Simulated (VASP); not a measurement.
# TePb (Pm-3m) in VASP: further runs, part 2 of 2

VASP 6.6.1. The steps go on from the part before.

## Step 3: Density of states, PBE

The input, POSCAR:

```
TePb
1.0
    4.0022870000      0.0000000000      0.0000000000
    0.0000000000      4.0022870000      0.0000000000
    0.0000000000      0.0000000000      4.0022870000
Pb Te
1 1
Direct
    0.0000000000      0.0000000000      0.0000000000
    0.5000000000      0.5000000000      0.5000000000
```

The input, INCAR.step1:

```
ALGO     = Normal         # electronic algorithm
EDIFF    = 1E-6           # SCF threshold, eV
ENCUT    = 520            # plane-wave cutoff, eV
GGA      = PE             # functional
ISIF     = 2              # what is computed and relaxed
ISMEAR   = -1             # smearing method
LASPH    = T              # aspherical terms in the spheres
LCHARG   = T              # write CHGCAR
LREAL    = F              # projectors in reciprocal space
LWAVE    = F              # write WAVECAR
NBANDS   = 17             # bands
NELM     = 80             # most SCF steps
PREC     = Accurate       # precision mode
SIGMA    = 0.05           # smearing width, eV
```

The input, KPOINTS.step1:

```
k-points
0
Gamma
  7 7 7
```

The input, INCAR.step2:

```
ALGO     = Normal         # electronic algorithm
EDIFF    = 1E-6           # SCF threshold, eV
ENCUT    = 520            # plane-wave cutoff, eV
GGA      = PE             # functional
ICHARG   = 11             # starting density
ISIF     = 2              # what is computed and relaxed
ISMEAR   = -5             # smearing method
LASPH    = T              # aspherical terms in the spheres
LCHARG   = F              # write CHGCAR
LORBIT   = 10             # projections on sites
LREAL    = F              # projectors in reciprocal space
LWAVE    = F              # write WAVECAR
NEDOS    = 1001           # points of the DOS
NELM     = 80             # most SCF steps
PREC     = Accurate       # precision mode
SIGMA    = 0.05           # smearing width, eV
```

The input, KPOINTS.step2:

```
k-points
0
Gamma
  11 11 11
```

Potentials or basis: VASP PAW PBE potentials, release 64 (Pb_d, Te).

Run with:

```sh
$ cat potpaw_PBE.64/Pb_d/POTCAR potpaw_PBE.64/Te/POTCAR > POTCAR
$ cp INCAR.step1 INCAR
$ cp KPOINTS.step1 KPOINTS
$ mpirun -np 1 vasp_std > vasp.out
$ cp INCAR.step2 INCAR
$ cp KPOINTS.step2 KPOINTS
$ mpirun -np 1 vasp_std > vasp.out
```

Run time: 45 s. Hardware: 1 thread of Intel Xeon Platinum 8488C (Sapphire Rapids), shared host; peak memory 0.19 GiB.

It converged, with:

* Valence electrons inside the program's atomic spheres: Pb 11.81; Te 3.36

Levels at points of the mesh, in eV from the Fermi level:
```
           k point  band 6  band 7  band 8  band 9  band 10  band 11  band 12  band 13  band 14
(0.00, 0.00, 0.00)  -12.03   -6.65   -1.44   -1.44    -1.44     4.14     4.14     5.37     5.37
```

Caveat: spin-orbit coupling is left out, which moves the levels of the heavy elements; tetrahedron occupations give inexact forces and stress in metals.

## Step 4: Electric field gradients, PBE+D3(BJ)

The input, INCAR:

```
PREC = Accurate
ENCUT = 520
EDIFF = 1E-8
ISMEAR = 1
SIGMA = 0.05
LREAL = False
LASPH = True
NELM = 60
ALGO = Normal
ISIF = 2
LWAVE = False
LCHARG = False
GGA = PE
IVDW = 12
LEFG = True
NBANDS = 17
```

The input, KPOINTS:

```
Automatic mesh
0
Gamma
  7 7 7
```

POSCAR is that of step 3.

Potentials or basis: VASP PAW PBE potentials, release 64 (Pb_d, Te).

Run with:

```sh
$ cat potpaw_PBE.64/Pb_d/POTCAR potpaw_PBE.64/Te/POTCAR > POTCAR
$ mpirun -np 1 vasp_std > vasp.out
```

OUTCAR:

```text
PREC = Accurate
   ENCUT = 520
   EDIFF = 1E-8
   ISMEAR = 1
   LREAL = False
   LASPH = True
   NELM = 60
   ISIF = 2
   GGA = PE
   IVDW = 12
 IVDW          = 12

 ion  position               nearest neighbor table
   1  0.000  0.000  0.000-   2 3.47   2 3.47   2 3.47   2 3.47   2 3.47   2 3.47   2 3.47   2 3.47

   2  0.500  0.500  0.500-   1 3.47   1 3.47   1 3.47   1 3.47   1 3.47   1 3.47   1 3.47   1 3.47

  LATTYP: Found a simple cubic cell.
 ALAT       =     4.0022870000

  Lattice vectors:

 A1 = (   4.0022870000,   0.0000000000,   0.0000000000)
 A2 = (   0.0000000000,   4.0022870000,   0.0000000000)
 A3 = (   0.0000000000,   0.0000000000,   4.0022870000)
[... 610 lines left out ...]
  free  energy   TOTEN  =        -7.8967174194 eV

  energy  without entropy=       -7.8950223507  energy(sigma->0) =       -7.89615240

 Electric field gradients (V/A^2)
---------------------------------------------------------------------
 ion       V_xx      V_yy      V_zz      V_xy      V_xz      V_yz
---------------------------------------------------------------------
   1       0.000     0.000    -0.000     0.000    -0.000     0.000
   2       0.000     0.000     0.000    -0.000    -0.000    -0.000
---------------------------------------------------------------------

 Electric field gradients after diagonalization (V/A^2)
 (convention: |V_zz| > |V_xx| > |V_yy|)
----------------------------------------------------------------------
 ion       V_xx      V_yy      V_zz     asymmetry (V_yy - V_xx)/ V_zz
----------------------------------------------------------------------
   1       0.000     0.000    -0.000       0.103
   2       0.000     0.000     0.000      -0.295
----------------------------------------------------------------------

           NMR quadrupolar parameters

 Cq : quadrupolar parameter    Cq=e*Q*V_zz/h
 eta: asymmetry parameters     (V_yy - V_xx)/ V_zz
 Q  : nuclear electric quadrupole moment in mb (millibarn)
----------------------------------------------------------------------
 ion       Cq(MHz)       eta       Q (mb)
----------------------------------------------------------------------
   1      -0.000       0.103       1.000
   2       0.000      -0.295       1.000
----------------------------------------------------------------------
```

It took 11 s on 1 thread of Intel Xeon 6975P-C (Granite Rapids), shared host; peak memory 0.18 GiB.

Results:

```yaml
Free_energy: -7.8967 eV
Pressure: -1.5 GPa
Band_gap_on_the_k_mesh: zero (band 10 reaches 6.57 eV, above the bottom of band 11 at 5.77 eV)
Dispersion_energy_per_atom: -0.422 eV
```

Levels at points of the mesh, in eV from the Fermi level:
| k point | band 7 | band 8 | band 9 | band 10 | band 11 | band 12 | band 13 | band 14 |
| --- | --- | --- | --- | --- | --- | --- | --- | --- |
| (0.00, 0.00, 0.00) | -6.79 | -1.57 | -1.57 | -1.57 | 4.00 | 4.00 | 5.23 | 5.23 |

Caveat: without QUAD_EFG the Cq values of the log hold for a quadrupole moment of 1 mb, not for the nuclei; spin-orbit coupling is left out, which moves the levels of the heavy elements; pairwise dispersion overbinds metals, which lowers pressure and volume.

## Step 5: Elastic constants, LDA

The input, INCAR:

```
SYSTEM = TePb
  ALGO = Normal
  EDIFF = 1E-8
  ENCUT = 600
  GGA = CA
  IBRION = 6
  ISIF = 3
  ISMEAR = -1
  LASPH = .True.
  LCHARG = .False.
  LREAL = .False.
  LWAVE = .False.
  NBANDS = 17
  NELM = 60
  NFREE = 2
  NSW = 1
  POTIM = 0.015
  PREC = Accurate
  SIGMA = 0.05
```

The input, KPOINTS:

```
k-points
0
Gamma
  5 5 5
  0 0 0
```

POSCAR is that of step 4.

Potentials or basis: VASP PAW LDA potentials, release 64 (Pb_d, Te).

Run with:

```sh
$ cat potpaw_LDA.64/Pb_d/POTCAR potpaw_LDA.64/Te/POTCAR > POTCAR
$ mpirun -np 1 vasp_std > vasp.out
```

It took 1.8 min on 1 thread of Intel Xeon 6975P-C (Granite Rapids), shared host; peak memory 0.24 GiB.

It converged, with:

```
Elastic constants C11, C12, C44                         : 31, 35, 16 GPa
Voigt bulk modulus                                      : 34 GPa
Highest phonon frequency at Γ, LO-TO splitting left out : 0 cm⁻¹
Most unstable mode                                      : 44i cm⁻¹
```

Phonon frequencies in cm⁻¹ (negative: imaginary):
```tsv
q point	frequencies
(0.000, 0.000, 0.000)	-44 -44 -44 0 0 0
```

Elastic tensor in Voigt notation (GPa, in the Cartesian axes of the cell as first typed):
```
31 35 35  0  0  0
35 31 35  0  0  0
35 35 31  0  0  0
 0  0  0 16  0  0
 0  0  0  0 16  0
 0  0  0  0  0 16
```

Clamped-ion elastic tensor (GPa):
```
31 35 35  0  0  0
35 31 35  0  0  0
35 35 31  0  0  0
 0  0  0 16  0  0
 0  0  0  0 16  0
 0  0  0  0  0 16
```

Pressure term: the cell is under a tension of 4.3 GPa (a pressure of −4.3 GPa), the mean of the first three numbers on OUTCAR's first "in kB" line. VASP's IBRION = 6 tables leave the pressure out of the nine constants of the upper-left block (C11, C12, …, C33). This is a convention, and it matters only for a stressed cell: the moduli and the test of stability need the slopes of stress against strain, which include it. So 4.3 GPa was taken from those nine, and the others, such as C44, are unchanged. That makes C11 31 GPa in place of 35, and the Voigt bulk modulus 34 GPa in place of 38.

Caveat: the cell is under stress, which shifts elastic constants; some modes are imaginary; the elastic tensor has a negative eigenvalue, so either the cell is unstable as it stands or the mesh is too thin; spin-orbit coupling is left out, which moves the levels of the heavy elements.

## Step 6: Overview

```tsv
task	level	potentials or basis	k mesh	cutoff (eV)	smearing	k mesh for the DOS	occupations for the DOS	ions in elastic constants	gap on the mesh (eV)	pressure (GPa)
electric field gradients	PBE	VASP PAW PBE potentials, release 64 (Pb_d, Te)	7 × 7 × 7	520	fermi-dirac 0.05 eV	-	-	-	none	0.0
density of states	PBE	VASP PAW PBE potentials, release 64 (Pb_d, Te)	7 × 7 × 7	520	fermi-dirac 0.05 eV	11 × 11 × 11	tetrahedron	-	-	-
electric field gradients	PBE+D3(BJ)	VASP PAW PBE potentials, release 64 (Pb_d, Te)	7 × 7 × 7	520	methfessel-paxton 0.05 eV	-	-	-	none	-1.5
elastic constants	LDA	VASP PAW LDA potentials, release 64 (Pb_d, Te)	5 × 5 × 5	600	fermi-dirac 0.05 eV	-	-	relaxed	-	-
```

Alike in all rows: no spin polarisation; cell as given.

Caveats: spin-orbit coupling is left out, which moves the levels of the heavy elements; tetrahedron occupations give inexact forces and stress in metals (some runs); pairwise dispersion overbinds metals, which lowers pressure and volume (some runs); the cell is under stress, which shifts elastic constants (some runs); some modes are imaginary (some runs); the elastic tensor has a negative eigenvalue, so either the cell is unstable as it stands or the mesh is too thin (some runs).

Total energies depend on the potentials used, so only differences within one code and one set of settings carry meaning.
